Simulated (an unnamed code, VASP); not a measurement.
# One calculation of InGa2As3, two programs

File POSCAR:

```
InGa2As3
1.0
   -2.0907740049      6.2825218951      2.9709037940
    2.0907740049     -6.2825218951      2.9709037940
    2.0907740049      6.2825218951     -2.9709037940
Ga As In
2 3 1
Direct
    0.6695360981      1.0005095567      0.6690265414
    0.3314830153      0.0005095567      0.3309734586
    0.4375258999      0.2626395094      0.1748863905
    0.0877531189      0.2626395094      0.8251136095
    0.7230737424      0.2230737424      0.5000000000
    0.0006281254      0.0006281254      0.0000000000
```

File INCAR.step1:

```
PREC     = Accurate       # precision mode
ENCUT    = 520            # plane-wave cutoff, eV
ISMEAR   = -1             # smearing method
SIGMA    = 0.02           # smearing width, eV
LREAL    = F              # projectors in reciprocal space
LASPH    = T              # aspherical terms in the spheres
NELM     = 100            # most SCF steps
NBANDS   = 36             # bands
GGA      = PE             # functional
ALGO     = Normal         # electronic algorithm
EDIFF    = 1E-4           # SCF threshold, eV
LWAVE    = T              # write WAVECAR
LCHARG   = F              # write CHGCAR
```

Contents of INCAR.step2:

```
PREC     = Accurate       # precision mode
ENCUT    = 520            # plane-wave cutoff, eV
EDIFF    = 1E-6           # SCF threshold, eV
ISMEAR   = -1             # smearing method
SIGMA    = 0.02           # smearing width, eV
LREAL    = F              # projectors in reciprocal space
LASPH    = T              # aspherical terms in the spheres
NELM     = 100            # most SCF steps
ALGO     = Normal         # electronic algorithm
ISIF     = 2              # what is computed and relaxed
LWAVE    = F              # write WAVECAR
LCHARG   = F              # write CHGCAR
METAGGA  = R2SCAN         # meta-GGA
LMIXTAU  = T            
NBANDS   = 36             # bands
ISTART   = 1
```

The input KPOINTS:

```
regular mesh
0
Gamma
  6 6 6
```

Input for the unnamed code:

```yaml
crystal:
  lattice:
    - [-2.0907740049, 6.2825218951, 2.970903794]
    - [2.0907740049, -6.2825218951, 2.970903794]
    - [2.0907740049, 6.2825218951, -2.970903794]
  atoms:
    - { symbol: Ga, position: [0.6695360981, 1.0005095567, 0.6690265414] }
    - { symbol: As, position: [0.4375258999, 0.2626395094, 0.1748863905] }
    - { symbol: Ga, position: [0.3314830153, 0.0005095567, 0.3309734586] }
    - { symbol: As, position: [0.0877531189, 0.2626395094, 0.8251136095] }
    - { symbol: In, position: [0.0006281254, 0.0006281254, 0.0] }
    - { symbol: As, position: [0.7230737424, 0.2230737424, 0.5] }
kpoints:
  mp_grid: { grid: [6, 6, 6] }
hamiltonian:
  xc: r2scan
scf:
  occupations: { method: fermi_dirac, width: 0.02 }
  n_extra_bands: 5
output:
  forces: true
  stress: true
  eigenvalues: true
```

Alike in both runs: task single point; functional r2SCAN; k mesh 6 × 6 × 6; occupations fermi-dirac, width 0.02 eV; no spin polarisation.

|  | VASP | unnamed code |
| --- | --- | --- |
| version | VASP 6.6.1 | unnamed code |
| potentials or method | VASP PAW PBE potentials, release 64 (Ga_d, As, In_d) | plane waves, PAW |
| plane-wave cutoff (eV) | 520 | 500 |
| valence electrons in the cell | 54 | 84 |

```csv
,VASP,unnamed code,unnamed code less VASP
pressure (GPa),-3.4,-3.4,-0.02
rms of the force components (eV/Å),0.022,0.021,-0.0008
```

VASP's potentials were made for PBE, not for r2SCAN. VASP's potentials hold 54 valence electrons a cell and the unnamed code's 84, so a difference there can come from the potentials and not from the codes.

Cost of the runs:

|  | unnamed code | VASP |
| --- | --- | --- |
| wall time | 56 s | not given |
| run on | 2 threads | 1 core |
| processor | Arm Neoverse N1 | virtual AMD Turin |
| launch command | `dft run input.yaml --threads 2 --pin off --max-ram 3686MiB --backend cpu --events-out ev --progress --plain --runs-dir out` | `mpirun -np 1 vasp_std > vasp.out` |

Each run was timed once on a host shared with other jobs, which can slow it. A run may also have computed things that aren't shown. The unnamed code was a development build. These times show the scale of the cost.
